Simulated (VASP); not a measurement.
A run of VASP 6.6.1 is set up as follows.

Contents of INCAR:

```
PREC     = Accurate       # precision mode
ENCUT    = 400            # plane-wave cutoff, eV
EDIFF    = 1E-6           # SCF threshold, eV
ISMEAR   = 0              # smearing method
SIGMA    = 0.04           # smearing width, eV
LREAL    = False          # projectors in reciprocal space
LASPH    = True           # aspherical terms in the spheres
NELM     = 120            # most SCF steps
ALGO     = Normal         # electronic algorithm
ISIF     = 2              # what is computed and relaxed
LWAVE    = False          # write WAVECAR
LCHARG   = False          # write CHGCAR
LDIPOL   = True         
IDIPOL   = 3            
DIPOL    = 0.5 0.5 0.498
GGA      = PS             # functional
IVDW     = 12             # dispersion correction
NBANDS   = 35             # bands
GGA_COMPAT= False        
NELMDL   = -8
```

The input KPOINTS:

```
Automatic mesh
0
Gamma
  12 12 1
```

The input POSCAR:

```
TeW2Se3
1.0
    3.2404359656      0.0000000000      0.0000000000
   -1.6202179828      2.8062998655      0.0000000000
    0.0000000000      0.0000000000     25.0400000000
Se W Te
3 2 1
Direct
    0.6666666667      0.3333333333      0.3059996512
    0.6666666667      0.3333333333      0.4401339942
    0.3333333333      0.6666666667      0.5536127756
    0.3333333333      0.6666666667      0.3730422075
    0.6666666667      0.3333333333      0.6202254715
    0.3333333333      0.6666666667      0.6970018744
```

Potentials or basis: VASP PAW PBE potentials, release 64 (Se, W_sv, Te).

Command:

```bash
$ cat potpaw_PBE.64/Se/POTCAR potpaw_PBE.64/W_sv/POTCAR potpaw_PBE.64/Te/POTCAR > POTCAR
$ mpirun -np 1 vasp_std > vasp.out
```

Question: Predict the dispersion energy per atom.

Answer: -0.410 eV.

Question: Estimate the largest force.

Answer: 0.065 eV/Å.

Forces in eV/Å, atoms in the order of the input:
```
Se   0.000  0.000 -0.065
Se   0.000  0.000  0.063
Se   0.000  0.000 -0.061
W    0.000  0.000  0.000
W    0.000  0.000  0.020
Te   0.000  0.000  0.044
```

Caveat: the PAW data sets were made with another functional, which shifts forces and pressure a little.

The PBEsol+D3(BJ) single point behind this (6 atoms in its input) needed 3.4 min of wall time on one MPI rank of Intel Xeon 8481C. The host was shared with other jobs, which can slow a run.
